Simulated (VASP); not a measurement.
# MgB2 (P-1) in VASP: a series of runs

MgB2 is run at these levels: LDA; tasks: single point.

Everything below comes from runs of VASP 6.6.1. Logs are shortened: lines on timing, memory, paths and dates and some standing lists are left out, and cuts for length are marked.

### Step 1. The cell of the first run

The typed cell holds 3 atoms: a = 3.085 Å, b = 3.112 Å, c = 3.523 Å, α = 90.41°, β = 91.14°, γ = 120.85°.

### Step 2. Single point, LDA (equal xy, yz and zx shear strains of -2 %)

Input file INCAR:

```
SYSTEM = MgB2
ALGO     = Normal         ! electronic algorithm
EDIFF    = 1E-6           ! SCF threshold, eV
ENCUT    = 520            ! plane-wave cutoff, eV
ISIF     = 2              ! what is computed and relaxed
ISMEAR   = -1             ! smearing method
LASPH    = .TRUE.         ! aspherical terms in the spheres
LCHARG   = .TRUE.         ! write CHGCAR
LELF     = .TRUE.         ! ELF
LREAL    = .FALSE.        ! projectors in reciprocal space
LVHAR    = .TRUE.       
LWAVE    = .FALSE.        ! write WAVECAR
NBANDS   = 11             ! bands
NELM     = 100            ! most SCF steps
PREC     = Accurate       ! precision mode
SIGMA    = 0.05           ! smearing width, eV
```

Input file KPOINTS:

```
k-points
0
G
  15 15 12
  0 0 0
```

Input file POSCAR:

```
MgB2
1.0
    3.0850007055     -0.0308500071     -0.0308500071
   -1.5692172426      2.6871139852     -0.0112918863
   -0.0352300000     -0.0352300000      3.5230000000
Mg B
1 2
Direct
    0.0000000000      0.0000000000      0.0000000000
    0.3333333333      0.6666666667      0.5000000000
    0.6666666667      0.3333333333      0.5000000000
```

Potentials or basis: VASP PAW LDA potentials, release 64 (Mg, B).

On the command line:

```
$ cat potpaw_LDA.64/Mg/POTCAR potpaw_LDA.64/B/POTCAR > POTCAR
$ mpirun -np 1 vasp_std > vasp.out
```

OUTCAR:

```text
SYSTEM = MgB2
   EDIFF = 1E-6
   ENCUT = 520
   ISIF = 2
   ISMEAR = -1
   LASPH = .TRUE.
   LREAL = .FALSE.
   NELM = 100
   PREC = Accurate

 ion  position               nearest neighbor table
   1  0.000  0.000  0.000-   3 2.46   2 2.46   3 2.48   2 2.48   2 2.51   3 2.51   2 2.53   3 2.53
                             2 2.53   3 2.53   3 2.53   2 2.53
   2  0.333  0.667  0.500-   3 1.77   3 1.78   3 1.80   1 2.46   1 2.48   1 2.51   1 2.53   1 2.53
                             1 2.53
   3  0.667  0.333  0.500-   2 1.77   2 1.78   2 1.80   1 2.46   1 2.48   1 2.51   1 2.53   1 2.53
                             1 2.53

  LATTYP: Found a triclinic cell.
 ALAT       =     3.0586130463
 B/A-ratio  =     1.0087281861
 C/A-ratio  =     1.1519444366
 COS(alpha) =     0.0198960208
 COS(beta)  =     0.0274156886
 COS(gamma) =     0.4869832429

  Lattice vectors:

 A1 = (   1.5157834629,   2.6562639781,  -0.0421418934)
 A2 = (   3.0850007055,  -0.0308500071,  -0.0308500071)
 A3 = (   0.0352300000,   0.0352300000,  -3.5230000000)

Analysis of symmetry for initial positions (statically):
=====================================================================
 Subroutine PRICEL returns:
 Original cell was already a primitive cell.

 Routine SETGRP: Setting up the symmetry group for a
 triclinic supercell.

 Subroutine GETGRP returns: Found  2 space group operations
 (whereof  2 operations were pure point group operations)
 out of a pool of  2 trial point group operations.

The static configuration has the point symmetry S_2 .

Analysis of symmetry for dynamics (positions and initial velocities):
=====================================================================
 Subroutine PRICEL returns:
 Original cell was already a primitive cell.

 Routine SETGRP: Setting up the symmetry group for a
 triclinic supercell.

 Subroutine GETGRP returns: Found  2 space group operations
 (whereof  2 operations were pure point group operations)
 out of a pool of  2 trial point group operations.

The dynamic configuration has the point symmetry S_2 .

 Subroutine INISYM returns: Found  2 space group operations
 (whereof  2 operations are pure point group operations),
 and found     1 'primitive' translations

----------------------------------------------------------------------------------------

                                     Primitive cell

  volume of cell :      29.0284

  direct lattice vectors                    reciprocal lattice vectors
     3.085000706 -0.030850007 -0.030850007     0.326105293  0.190460242  0.005165655
    -1.569217243  2.687113985 -0.011291886     0.003781522  0.374370695  0.003781522
    -0.035230000 -0.035230000  3.523000000     0.002867741  0.002867741  0.283906347

  length of vectors
     3.085309190  3.111776314  3.523352282     0.377685650  0.374408890  0.283935313

  position of ions in fractional coordinates (direct lattice)
     0.000000000  0.000000000  0.000000000
     0.333333333  0.666666667  0.500000000
     0.666666667  0.333333333  0.500000000

  ion indices of the primitive-cell ions
   primitive index   ion index
                 1           1
                 2           2
                 3           3

----------------------------------------------------------------------------------------

 KPOINTS: k-points

Automatic generation of k-mesh.
 Grid dimensions read from file:
 generate k-points for:   15   15   12

 Generating k-lattice:

  Cartesian coordinates                     Fractional coordinates (reciprocal lattice)
     0.021740353  0.012697349  0.000344377     0.066666667  0.000000000  0.000000000
     0.000252101  0.024958046  0.000252101    -0.000000000  0.066666667  0.000000000
     0.000238978  0.000238978  0.023658862     0.000000000 -0.000000000  0.083333333

  Length of vectors
     0.025179043  0.024960593  0.023661276

  Shift w.r.t. Gamma in fractional coordinates (k-lattice)
     0.000000000  0.000000000  0.000000000

 Subroutine IBZKPT returns following result:
 ===========================================

 Found   1351 irreducible k-points:

 Following reciprocal coordinates:
            Coordinates               Weight
  0.000000  0.000000  0.000000      1.000000
  0.066667  0.000000  0.000000      2.000000
  0.133333  0.000000  0.000000      2.000000
  0.200000  0.000000  0.000000      2.000000
  0.266667  0.000000  0.000000      2.000000
  0.333333  0.000000  0.000000      2.000000
[... 16 lines left out ...]
 -0.066667  0.066667  0.000000      2.000000
  0.000000  0.133333  0.000000      2.000000
 [... further k-points ...]
   k-points           NKPTS =   1351   k-points in BZ     NKDIM =   1351   number of bands    NBANDS=     11
   number of dos      NEDOS =    301   number of ions     NIONS =      3
   total plane-waves  NPLWV =  16128
   dimension x,y,z NGX =    24 NGY =   24 NGZ =   28
   dimension x,y,z NGXF=    48 NGYF=   48 NGZF=   56
   ions per type =               1   2
   NGX,Y,Z   is equivalent  to a cutoff of  12.93, 12.82, 13.21 a.u.
   NGXF,Y,Z  is equivalent  to a cutoff of  25.86, 25.64, 26.42 a.u.
 SYSTEM =  MgB2
   PREC   = accura    normal or accurate (medium, high low for compatibility)
   ISTART =      0    job   : 0-new  1-cont  2-samecut
   ICHARG =      2    charge: 1-file 2-atom 10-const
   ISPIN  =      1    spin polarized calculation?
   LNONCOLLINEAR =      F non collinear calculations
   LSORBIT =      F    spin-orbit coupling
   LASPH  =      T    aspherical Exc in radial PAW
   ENCUT  =  520.0 eV  38.22 Ry    6.18 a.u.   5.74  5.79  6.55*2*pi/ulx,y,z
   NELM   =    100;   NELMIN=  2; NELMDL= -5     # of ELM steps
   EDIFF  = 0.1E-05   stopping-criterion for ELM
   LREAL  =      F    real-space projection
   EDIFFG = 0.1E-04   stopping-criterion for IOM
   NSW    =      0    number of steps for IOM
   IBRION =     -1    ionic relax: 0-MD 1-quasi-New 2-CG
   NFREE  =      0    steps in history (QN), initial steepest desc. (CG)
   ISIF   =      2    stress and relaxation
   ISYM   =      2    0-nonsym 1-usesym 2-fastsym
   POTIM  = 0.5000    time-step for ionic-motion
   TEBEG  =    0.0;   TEEND  =   0.0 temperature during run
   PSTRESS=    0.0 pullay stress
   NELECT =       8.0000    total number of electrons
   NUPDOWN=      -1.0000    fix difference up-down
   EMIN   =  10.00;   EMAX   =-10.00  energy-range for DOS
   EFERMI =   0.00;   METHOD = LEGACY
   ISMEAR =    -1;   SIGMA  =   0.05  broadening in eV -4-tet -1-fermi 0-gaus
   EFERMI_NEDOS =   21; number of points for ismear=-14 and -15
   IALGO  =     38    algorithm
   IMIX   =      4    mixing-type and parameters
     AMIX     =   0.40;   BMIX     =  1.00
     AMIX_MAG =   1.60;   BMIX_MAG =  1.00
  volume/ion in A,a.u.               =       9.68        65.30
  Fermi-wavevector in a.u.,A,eV,Ry     =   1.065362  2.013243 15.442566  1.134997
  Thomas-Fermi vector in A             =   2.200911
   LORBIT       =      0    0 simple, 1 ext, 2 COOP (PROOUT), +10 PAW based schemes
   GGA     = CA    functional components
   LHFCALC =     F    Hartree Fock is set to
   AEXX    =    0.0000 exact exchange contribution
   IVDW    =     0    specifies the selected vdW correction
   LEPSILON=     F    determine dielectric tensor
   LRPA    =     F    only Hartree local field effects (RPA)
 non-spin polarized calculation
  energy-cutoff  :      520.00
  volume of cell :       29.03
 maximum number of plane-waves:       795
   NGX = 11   NGY = 11   NGZ = 13

 number of electron       8.0000000 magnetization

 Free energy of the ion-electron system (eV)
  ---------------------------------------------------
  ext. energy  EPLUGINS =         0.00000000
  ---------------------------------------------------
  free energy    TOTEN  =       -17.23870481 eV

  energy without entropy =      -17.23247568  energy(sigma->0) =      -17.23559024

 E-fermi :   5.1941     XC(G=0): -11.0953

 val. band max:        5.1917973107   @ k =  -0.4667   0.4000   0.3333
 cond. band min:       5.1953646930   @ k =  -0.0667  -0.4000   0.3333
 fundamental gap:      0.0035673824
 Fermi energy:         5.1941231652

 k-point     1 :       0.0000    0.0000    0.0000
  band No.  band energies     occupation
      1      -7.0761      2.00000
      2       2.2890      2.00000
      3       5.5063      0.00388
      4       5.6236      0.00037
      5       6.8695      0.00000
      6      11.3164      0.00000
      7      11.6050      0.00000
      8      13.4883      0.00000
      9      14.9932      0.00000
     10      17.7466      0.00000
     11      20.9861      0.00000

 k-point     2 :       0.0667    0.0000    0.0000
  band No.  band energies     occupation
      1      -6.9979      2.00000
      2       2.3651      2.00000
      3       5.2288      0.66676
      4       5.3280      0.12857
      5       6.9404      0.00000
      6      11.4125      0.00000
      7      11.7308      0.00000
      8      13.6745      0.00000
      9      14.7370      0.00000
     10      18.1709      0.00000
     11      20.7607      0.00000

 k-point     3 :       0.1333    0.0000    0.0000
  band No.  band energies     occupation
      1      -6.7639      2.00000
      2       2.5922      2.00000
      3       4.2737      2.00000
      4       4.8468      1.99808
      5       7.1563      0.00000
      6      11.0817      0.00000
      7      12.6440      0.00000
      8      13.9484      0.00000
      9      14.1948      0.00000
     10      19.2736      0.00000
     11      20.0916      0.00000

 k-point     4 :       0.2000    0.0000    0.0000
  band No.  band energies     occupation
      1      -6.3759      2.00000
      2       2.9620      2.00000
      3       3.0157      2.00000
      4       4.2906      2.00000
      5       7.5078      0.00000
      6      10.6498      0.00000
      7      12.9295      0.00000
      8      13.9385      0.00000
      9      14.5462      0.00000
     10      19.3095      0.00000
     11      19.8594      0.00000

 k-point     5 :       0.2667    0.0000    0.0000
  band No.  band energies     occupation
      1      -5.8369      2.00000
      2       1.6446      2.00000
      3       3.4817      2.00000
      4       3.7739      2.00000
      5       7.9649      0.00000
      6      10.2667      0.00000
      7      11.6845      0.00000
      8      14.4316      0.00000
      9      15.5034      0.00000
     10      18.6035      0.00000
     11      19.4845      0.00000
[... 211 lines left out ...]
 k-point    21 :      -0.2000    0.0667   -0.0000
  band No.  band energies     occupation
      1      -6.5361      2.00000
      2       2.8131      2.00000
      3       3.5746      2.00000
      4       4.3163      2.00000
      5       7.3826      0.00000
      6      11.2210      0.00000
      7      12.9459      0.00000
      8      13.3431      0.00000
      9      14.6478      0.00000
     10      19.3535      0.00000
     11      19.7187      0.00000

 k-point    22 :      -0.1333    0.0667   -0.0000
  band No.  band energies     occupation
      1      -6.8458      2.00000
      2       2.5132      2.00000
      3       4.5246      2.00000
      4       5.0094      1.95144
      5       7.0830      0.00000
      6      11.4559      0.00000
      7      12.1919      0.00000
      8      13.9699      0.00000
      9      14.2410      0.00000
     10      18.8375      0.00000
     11      20.1947      0.00000

 k-point    23 :      -0.0667    0.0667    0.0000
  band No.  band energies     occupation
      1      -7.0006      2.00000
      2       2.3628      2.00000
      3       5.1026      1.72377
      4       5.4429      0.01371
      5       6.9337      0.00000
      6      11.3770      0.00000
      7      11.9277      0.00000
      8      13.5842      0.00000
      9      14.7185      0.00000
     10      18.1049      0.00000
     11      20.6092      0.00000

 k-point    24 :       0.0000    0.1333    0.0000
  band No.  band energies     occupation
      1      -6.7692      2.00000
      2       2.5876      2.00000
      3       4.1859      2.00000
      4       4.9245      1.99094
      5       7.1482      0.00000
      6      11.2001      0.00000
      7      12.6813      0.00000
      8      13.9388      0.00000
      9      14.1241      0.00000
     10      19.1601      0.00000
     11      19.9313      0.00000

 [... further k-points ...]
[... 5 lines left out ...]
  --------------------------------------------------------------------------------------
  -------------------------------------------------------------------------------------
  Total       -1.5997375     -1.6180457     -1.1547505      0.6659185      0.2332554      0.2315169
  in kB      -88.2951120    -89.3056101    -63.7347211     36.7543721     12.8741834     12.7782259
  external PRESSURE =     -80.4451477 kB  Pullay stress =       0.0000000 kB

 VOLUME and BASIS-vectors are now :
 -----------------------------------------------------------------------------
  energy-cutoff  :      520.00
  volume of cell :       29.03
      direct lattice vectors                 reciprocal lattice vectors
     3.085000706 -0.030850007 -0.030850007     0.326105293  0.190460242  0.005165655
    -1.569217243  2.687113985 -0.011291886     0.003781522  0.374370695  0.003781522
    -0.035230000 -0.035230000  3.523000000     0.002867741  0.002867741  0.283906347

 POSITION                                       TOTAL-FORCE (eV/Angst)
 -----------------------------------------------------------------------------------
      0.00000      0.00000      0.00000         0.000000      0.000000      0.000000
     -0.03543      1.76351      1.74369         0.046810     -0.002168     -0.004419
      1.51598      0.85752      1.73717        -0.046810      0.002168      0.004419
 -----------------------------------------------------------------------------------
    total drift:                                0.000000     -0.000000      0.000000

  FREE ENERGIE OF THE ION-ELECTRON SYSTEM (eV)
  ---------------------------------------------------
  free  energy   TOTEN  =       -17.2387048114 eV

  energy  without entropy=      -17.2324756785  energy(sigma->0) =      -17.23559024
```

Run time: 3.1 min. Hardware: 1 thread of AMD EPYC 9R45 (Zen 5), shared host; peak memory 0.49 GiB.

Results:

```
Free energy            : -17.2387 eV
Pressure               : -8.0 GPa
Largest force          : 0.047 eV/Å
Band gap on the k mesh : zero (bands 4 and 5 overlap by 3.67 eV)
```

Forces in eV/Å, atoms in the order of the input:
```
Mg   0.000  0.000  0.000
B    0.047 -0.002 -0.004
B   -0.047  0.002  0.004
```

Stress tensor (GPa, compression positive):
```
-8.83  3.68  1.28
 3.68 -8.93  1.29
 1.28  1.29 -6.37
```

Caveat: the cell differs from its parent crystal (equal xy, yz and zx shear strains of -2 %); the cell stands under tension.

### Step 3. Single point, LDA (equal xy, yz and zx shear strains of -1 %)

Input file INCAR:

```
PREC     = Accurate       # precision mode
ENCUT    = 520            # plane-wave cutoff, eV
EDIFF    = 1E-7           # SCF threshold, eV
ISMEAR   = -1             # smearing method
SIGMA    = 0.05           # smearing width, eV
LREAL    = False          # projectors in reciprocal space
LASPH    = True           # aspherical terms in the spheres
NELM     = 80             # most SCF steps
ALGO     = Normal         # electronic algorithm
ISIF     = 2              # what is computed and relaxed
LWAVE    = False          # write WAVECAR
LCHARG   = False          # write CHGCAR
GGA      = CA             # functional
NBANDS   = 11             # bands
```

Input file KPOINTS:

```
regular mesh
0
Gamma
  15 15 12
```

Input file POSCAR:

```
MgB2
1.0
    3.0850007055     -0.0154250035     -0.0154250035
   -1.5558587977      2.6794014835     -0.0056459431
   -0.0176150000     -0.0176150000      3.5230000000
Mg B
1 2
Direct
    0.0000000000      0.0000000000      0.0000000000
    0.3333333333      0.6666666667      0.5000000000
    0.6666666667      0.3333333333      0.5000000000
```

Potentials or basis: VASP PAW LDA potentials, release 64 (Mg, B).

On the command line:

```
$ cat potpaw_LDA.64/Mg/POTCAR potpaw_LDA.64/B/POTCAR > POTCAR
$ mpirun -np 1 vasp_std > vasp.out
```

Wall time 3.1 min (1 thread of AMD EPYC 9R45 (Zen 5), shared host); peak memory 0.48 GiB.

Results (log left out):

```
Free energy            : -17.2468 eV
Pressure               : -8.2 GPa
Largest force          : 0.024 eV/Å
Band gap on the k mesh : zero (bands 4 and 5 overlap by 3.73 eV)
```

Forces in eV/Å, atoms in the order of the input:
```
Mg   0.000  0.000  0.000
B    0.024 -0.001 -0.001
B   -0.024  0.001  0.001
```

Stress tensor (GPa, compression positive):
```
-8.96  1.81  0.61
 1.81 -8.98  0.61
 0.61  0.61 -6.54
```

Levels at points of the mesh, in eV from the Fermi level:
| k point | band 2 | band 3 | band 4 | band 5 | band 6 | band 7 |
| --- | --- | --- | --- | --- | --- | --- |
| (0.00, 0.00, 0.00) | -2.91 | 0.34 | 0.40 | 1.66 | 6.20 | 6.35 |
| (0.00, 0.00, 0.50) | -7.40 | 0.72 | 0.76 | 6.55 | 6.68 | 7.90 |

Caveat: the cell differs from its parent crystal (equal xy, yz and zx shear strains of -1 %); the cell stands under tension.
